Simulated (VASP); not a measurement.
A run of VASP 6.6.1 is set up as follows.

The input INCAR:

```
PREC = Accurate ; ENCUT = 520
EDIFF = 1E-6 ; ISMEAR = -1
SIGMA = 0.08 ; LREAL = False
LASPH = True ; NELM = 60
ALGO = Normal ; ISIF = 2
LWAVE = False ; LCHARG = False
GGA = PS ; NBANDS = 18
```

The input KPOINTS:

```
Automatic mesh
0
Gamma
  14 14 14
```

The input POSCAR:

```
La
1.0
   -2.7178850329      2.7178850329      1.6533632726
    2.7178850329     -2.7178850329      1.6533632726
    2.7178850329      2.7178850329     -1.6533632726
La
2
Direct
   -0.3750000000     -0.1250000000     -0.2500000000
    0.3750000000      0.1250000000      0.2500000000
```

Potentials or basis: VASP PAW PBE potentials, release 64 (La).

Run with:

```sh
$ cat potpaw_PBE.64/La/POTCAR > POTCAR
$ mpirun -np 1 vasp_std > vasp.out
```

Q: What does it give for the band gap on the k mesh?

A: Zero (bands 11 and 12 overlap by 2.05 eV).

Q: Estimate the pressure.

A: 17.1 GPa.

Stress tensor (GPa, compression positive):
```
17.09  0.00  0.00
 0.00 17.09  0.00
 0.00  0.00 17.18
```

Caveat: the cell stands under pressure; the PAW data sets were made with another functional, which shifts forces and pressure a little; spin-orbit coupling is left out, which moves the levels of the heavy elements.

Timing: the PBEsol single point behind this (2 atoms in its input) took 4.6 min on one MPI rank of Intel Xeon Platinum 8375C (Ice Lake). The host was shared with other jobs, which can slow a run.
